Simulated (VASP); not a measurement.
# MgS (wurtzite type) (P6_3mc) in VASP: a series of runs, part 2 of 2

VASP 6.6.1.

### 3 Single point, PBE

POSCAR reads:

```
MgS
1.0
    4.0543051470      0.0000000000      0.0000000000
   -2.0271525735      3.5111312520      0.0000000000
    0.0000000000      0.0000000000      6.4920221308
Mg S
2 2
Direct
    0.3333333333      0.6666666667     -0.0024209933
    0.6666666667      0.3333333333      0.4975790067
    0.3333333333      0.6666666667      0.3784209933
    0.6666666667      0.3333333333      0.8784209933
```

INCAR.step1 reads:

```
SYSTEM = MgS
  ALGO = Normal
  EDIFF = 1E-6
  ENCUT = 520
  GGA = PE
  ISIF = 2
  ISMEAR = -1
  LASPH = .True.
  LCHARG = .True.
  LREAL = .False.
  LWAVE = .False.
  NBANDS = 16
  NELM = 60
  PREC = Accurate
  SIGMA = 0.05
```

KPOINTS.step1 reads:

```
k-points
0
Gamma
  12 12 7
  0 0 0
```

INCAR.step2 reads:

```
SYSTEM = MgS
  ALGO = Normal
  EDIFF = 1E-6
  ENCUT = 520
  GGA = PE
  ICHARG = 11
  ISIF = 2
  ISMEAR = -5
  LASPH = .True.
  LCHARG = .False.
  LORBIT = 10
  LREAL = .False.
  LWAVE = .False.
  NEDOS = 1001
  NELM = 60
  PREC = Accurate
  SIGMA = 0.05
```

KPOINTS.step2 reads:

```
k-points
0
Gamma
  18 18 11
  0 0 0
```

Potentials or basis: VASP PAW PBE potentials, release 64 (Mg, S).

Run with:

```bash
> cat potpaw_PBE.64/Mg/POTCAR potpaw_PBE.64/S/POTCAR > POTCAR
> cp INCAR.step1 INCAR
> cp KPOINTS.step1 KPOINTS
> mpirun -np 1 vasp_std > vasp.out
> cp INCAR.step2 INCAR
> cp KPOINTS.step2 KPOINTS
> mpirun -np 1 vasp_std > vasp.out
```

OUTCAR:

```text
SYSTEM = MgS
   EDIFF = 1E-6
   ENCUT = 520
   GGA = PE
   ICHARG = 11
   ISIF = 2
   ISMEAR = -5
   LASPH = .True.
   LORBIT = 10
   LREAL = .False.
   NELM = 60
   PREC = Accurate

 ion  position               nearest neighbor table
   1  0.333  0.667  0.998-   4 2.47   4 2.47   4 2.47   3 2.47
   2  0.667  0.333  0.498-   3 2.47   3 2.47   3 2.47   4 2.47
   3  0.333  0.667  0.378-   2 2.47   2 2.47   2 2.47   1 2.47
   4  0.667  0.333  0.878-   1 2.47   1 2.47   1 2.47   2 2.47

  LATTYP: Found a hexagonal cell.
 ALAT       =     4.0543051470
 C/A-ratio  =     1.6012662825

  Lattice vectors:

 A1 = (   4.0543051470,   0.0000000000,   0.0000000000)
 A2 = (  -2.0271525735,   3.5111312520,   0.0000000000)
 A3 = (   0.0000000000,   0.0000000000,   6.4920221308)

Analysis of symmetry for initial positions (statically):
=====================================================================
 Subroutine PRICEL returns:
 Original cell was already a primitive cell.

 Routine SETGRP: Setting up the symmetry group for a
 hexagonal supercell.

 Subroutine GETGRP returns: Found 12 space group operations
 (whereof  6 operations were pure point group operations)
 out of a pool of 24 trial point group operations.

The static configuration has the point symmetry C_3v.
 The point group associated with its full space group is C_6v.

Analysis of symmetry for dynamics (positions and initial velocities):
=====================================================================
 Subroutine PRICEL returns:
 Original cell was already a primitive cell.

 Routine SETGRP: Setting up the symmetry group for a
 hexagonal supercell.

 Subroutine GETGRP returns: Found 12 space group operations
 (whereof  6 operations were pure point group operations)
 out of a pool of 24 trial point group operations.

The dynamic configuration has the point symmetry C_3v.
 The point group associated with its full space group is C_6v.

[... 145 lines left out ...]
  ext. energy  EPLUGINS =         0.00000000
  ---------------------------------------------------
  free energy    TOTEN  =       -16.98052689 eV

  energy without entropy =      -16.98052689  energy(sigma->0) =      -16.98052689

 E-fermi :   1.0528     XC(G=0):  -8.3104

 val. band max:        1.0453467508   @ k =   0.0000   0.0000   0.0000
 cond. band min:       4.4168203691   @ k =   0.0000   0.0000   0.0000
 fundamental gap:      3.3714736183
 Fermi energy:         1.0527511911

 k-point     1 :       0.0000    0.0000    0.0000
  band No.  band energies     occupation
      1     -10.2678      2.00000
      2      -9.5746      2.00000
      3      -2.0907      2.00000
      4       0.5294      2.00000
      5       0.5294      2.00000
      6       0.9330      2.00000
      7       0.9330      2.00000
      8       1.0453      2.00000
      9       4.4168      0.00000
     10       5.7131      0.00000
     11       8.5399      0.00000
     12       8.5399      0.00000
[... 331 lines left out ...]
 k-point    24 :       0.3889    0.1111    0.0000
  band No.  band energies     occupation
      1      -9.6333      2.00000
      2      -9.3941      2.00000
      3      -1.7482      2.00000
      4      -1.2480      2.00000
      5      -0.7949      2.00000
      6      -0.3248      2.00000
      7       0.1927      2.00000
      8       0.4142      2.00000
      9       6.2759      0.00000
     10       6.3314      0.00000
     11       7.0409      0.00000
     12       8.5308      0.00000

 [... further k-points ...]

------------------------ aborting loop because EDIFF is reached ----------------------------------------

  FORCE on cell =-STRESS in cart. coord.  units (eV):
  Direction    XX          YY          ZZ          XY          YZ          ZX
  --------------------------------------------------------------------------------------
  -------------------------------------------------------------------------------------
  Total       -0.0934745     -0.0934745     -0.0808601      0.0000000      0.0000000      0.0000000
  in kB       -1.6205423     -1.6205423     -1.4018493      0.0000000      0.0000000      0.0000000
  external PRESSURE =      -1.5476447 kB  Pullay stress =       0.0000000 kB

 VOLUME and BASIS-vectors are now :
 -----------------------------------------------------------------------------
  energy-cutoff  :      520.00
  volume of cell :       92.42
      direct lattice vectors                 reciprocal lattice vectors
     4.054305147  0.000000000  0.000000000     0.246651390  0.142404246  0.000000000
    -2.027152573  3.511131252  0.000000000     0.000000000  0.284808493  0.000000000
     0.000000000  0.000000000  6.492022131     0.000000000  0.000000000  0.154035211

 POSITION                                       TOTAL-FORCE (eV/Angst)
 -----------------------------------------------------------------------------------
     -0.00000      2.34075      6.47630        -0.000000      0.000000     -0.001035
      2.02715      1.17038      3.23029        -0.000000     -0.000000     -0.001035
     -0.00000      2.34075      2.45672        -0.000000      0.000000      0.001035
      2.02715      1.17038      5.70273         0.000000     -0.000000      0.001035
 -----------------------------------------------------------------------------------
    total drift:                               -0.000000      0.000000     -0.000153

  FREE ENERGIE OF THE ION-ELECTRON SYSTEM (eV)
  ---------------------------------------------------
  free  energy   TOTEN  =       -16.9805268930 eV

  energy  without entropy=      -16.9805268930  energy(sigma->0) =      -16.98052689

 total charge

# of ion       s       p       d       tot
------------------------------------------
    1        0.161   0.140   0.037   0.338
    2        0.161   0.140   0.037   0.338
    3        1.309   2.499   0.000   3.808
    4        1.309   2.499   0.000   3.808
--------------------------------------------------
tot          2.941   5.278   0.073   8.292
```

OSZICAR.step1:

```text
N       E                     dE             d eps       ncg     rms          rms(c)
DAV:   1     0.623813770157E+02    0.62381E+02   -0.59178E+03  2432   0.805E+02
DAV:   2    -0.120028094207E+02   -0.74384E+02   -0.67688E+02  3592   0.136E+02
DAV:   3    -0.179320165274E+02   -0.59292E+01   -0.59057E+01  3264   0.415E+01
DAV:   4    -0.180032905884E+02   -0.71274E-01   -0.71263E-01  3048   0.564E+00
DAV:   5    -0.180046030707E+02   -0.13125E-02   -0.13125E-02  3336   0.777E-01    0.567E+00
DAV:   6    -0.170286898714E+02    0.97591E+00   -0.15185E+00  2608   0.566E+00    0.436E+00
DAV:   7    -0.169637630249E+02    0.64927E-01   -0.37551E-01  3064   0.285E+00    0.327E+00
DAV:   8    -0.169826545442E+02   -0.18892E-01   -0.41069E-02  2696   0.139E+00    0.218E+00
DAV:   9    -0.169801111435E+02    0.25434E-02   -0.45072E-03  2800   0.464E-01    0.511E-01
DAV:  10    -0.169805779043E+02   -0.46676E-03   -0.18384E-03  3176   0.195E-01    0.100E-01
DAV:  11    -0.169806539853E+02   -0.76081E-04   -0.17452E-04  2792   0.726E-02    0.561E-02
DAV:  12    -0.169806634151E+02   -0.94298E-05   -0.22782E-05  2952   0.248E-02    0.305E-03
DAV:  13    -0.169806644605E+02   -0.10454E-05   -0.13350E-06  3024   0.594E-03    0.206E-03
DAV:  14    -0.169806643813E+02    0.79219E-07   -0.93779E-08  1992   0.171E-03
   1 F= -.16980664E+02 E0= -.16980664E+02  d E =-.109150E-09
```

Wall time 1.7 min (1 thread of Intel Xeon 6975P-C (Granite Rapids), shared host); peak memory 0.37 GiB.

Results:

- Valence electrons inside the program's atomic spheres: Mg 0.34; S 3.81
